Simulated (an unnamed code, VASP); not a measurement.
**Two plane-wave programs on NiO2**

The input INCAR:

```
SYSTEM = NiO2
ALGO     = Normal         ! electronic algorithm
EDIFF    = 1E-6           ! SCF threshold, eV
ENCUT    = 700            ! plane-wave cutoff, eV
GGA      = PS             ! functional
GGA_COMPAT= .False.      
ISIF     = 2              ! what is computed and relaxed
ISMEAR   = 0              ! smearing method
LASPH    = .True.         ! aspherical terms in the spheres
LCHARG   = .False.        ! write CHGCAR
LREAL    = .False.        ! projectors in reciprocal space
LWAVE    = .False.        ! write WAVECAR
NBANDS   = 22             ! bands
NELM     = 120            ! most SCF steps
PREC     = Accurate       ! precision mode
SIGMA    = 0.05           ! smearing width, eV
```

KPOINTS

```
k-points
0
Gamma
  12 12 6
  0 0 0
```

File POSCAR:

```
NiO2
1.0
    2.8624235356      0.0000000000      0.0000000000
   -1.4312117678      2.4789314982      0.0000000000
    0.0000000000      0.0000000000      4.7038205961
Ni O
1 2
Direct
    0.0000000000      0.0000000000      0.5000000000
    0.6666666667      0.3333333333      0.6625222406
    0.3333333333      0.6666666667      0.3374777594
```

Input for the unnamed code:

```yaml
crystal:
  lattice:
    - [2.8624235356, 0.0, 0.0]
    - [-1.4312117678, 2.4789314982, 0.0]
    - [0.0, 0.0, 4.7038205961]
  atoms:
    - { symbol: Ni, position: [0.0, 0.0, 0.5] }
    - { symbol: O, position: [0.6666666667, 0.3333333333, 0.6625222406] }
    - { symbol: O, position: [0.3333333333, 0.6666666667, 0.3374777594] }
basis:
  ecutwfc: 520.0
kpoints:
  mp_grid: { grid: [12, 12, 6] }
hamiltonian:
  xc: pbesol
scf:
  occupations: { method: gaussian, width: 0.05 }
output:
  forces: true
  stress: true
  eigenvalues: true
```

Alike in both runs: task single point; functional PBEsol; k mesh 12 × 12 × 6; occupations gaussian, width 0.05 eV; no spin polarisation.

```csv
,VASP,unnamed code
version,VASP 6.6.1,unnamed code
potentials or method,"VASP PAW PBE potentials, release 64 (Ni_sv_GW, O)","scalar-relativistic, plane waves, PAW"
plane-wave cutoff (eV),700,520
valence electrons in the cell,30,30
```

The unnamed code gave:

| Property | Result |
| --- | --- |
| gap on the k mesh at the Fermi level (eV) | 0.77 |
| least direct gap on the mesh (eV) | 1.23 |
| pressure (GPa) | 12.2 |
| traceless stress, the component that is largest in VASP (GPa) | 6.59 |
| rms of the force components (eV/Å) | 1.208 |

Q: Which values does VASP return?

A: gap on the k mesh at the Fermi level (eV): 0.77; least direct gap on the mesh (eV): 1.22; pressure (GPa): 12.1; traceless stress, the component that is largest in VASP (GPa): 5.95; rms of the force components (eV/Å): 1.221.

VASP's potentials were made for PBE, not for PBEsol. Atom by atom the forces differ by 0.013 eV/Å (rms over components). The functional is the same, so the differences come from potentials, cutoffs and numerics.

Cost of the runs:

|  | unnamed code | VASP |
| --- | --- | --- |
| wall time | 4.8 s | not given |
| run on | 1 thread | 1 core |
| processor | Intel Xeon Platinum 8375C (Ice Lake) | Intel Xeon 6975P-C (Granite Rapids) |
| launch command | `dft run input.yaml --threads 1 --pin off --max-ram 2048MiB --backend cpu --events-out ev --progress --plain --runs-dir out` | `mpirun -np 1 vasp_std > vasp.out` |

Each time is that of a single run on a host shared with other jobs, which can slow it. A time includes anything else that the run computed. The unnamed code was a development build.
